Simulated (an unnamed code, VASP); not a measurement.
**Ge: VASP beside the unnamed code**

```
Ge
1.0
     6.97948    0.00000    0.00000
     0.00000    6.97948    0.00000
     0.00000    0.00000    6.95166
Ge
12
Direct
  0.62855 0.62855 0.62500
  0.37145 0.37145 0.12500
  0.37145 0.62855 0.37500
  0.62855 0.37145 0.87500
  0.15711 0.58211 0.91102
  0.84289 0.41789 0.41102
  0.41789 0.15711 0.66102
  0.58211 0.84289 0.16102
  0.84289 0.58211 0.08898
  0.15711 0.41789 0.58898
  0.58211 0.15711 0.33898
  0.41789 0.84289 0.83898
```

Alike in both runs: functional PBE; k mesh 6 × 6 × 6; occupations gaussian, width 0.1 eV; no spin polarisation.

The unnamed code relaxed the structure, and its values are those at the end. VASP's run is a single point on that final structure, the one shown.

|  | VASP | unnamed code |
| --- | --- | --- |
| version | VASP 6.6.1 | unnamed code |
| potentials or method | VASP PAW PBE potentials, release 64 (Ge_d) | scalar-relativistic, plane waves, PAW |
| plane-wave cutoff (eV) | 500 | 420 |
| valence electrons in the cell | 168 | 168 |

```csv
,VASP,unnamed code,unnamed code less VASP
gap on the k mesh at the Fermi level (eV),none,none,-
pressure (GPa),-0.1,0.0,+0.07
rms of the force components (eV/Å),0.004,0.003,-0.0009
```

A gap of «none» marks a metal or a gap that the smearing closes.

Time and hardware:

|  | VASP | unnamed code |
| --- | --- | --- |
| wall time | not given | 7.7 min |
| run on | 1 core | 1 thread |
| processor | virtual AMD Turin | Intel Xeon Platinum 8375C (Ice Lake) |
| launch command | `mpirun -np 1 vasp_std > vasp.out` | `dft run input.yaml --threads 1 --pin off --max-ram 2560MiB --backend cpu --events-out ev --progress --plain --runs-dir out` |

Each run was timed once on a host shared with other jobs, which can slow it. The unnamed code's time covers its whole relaxation, of 3 steps. The unnamed code was a development build. These times show the scale of the cost.
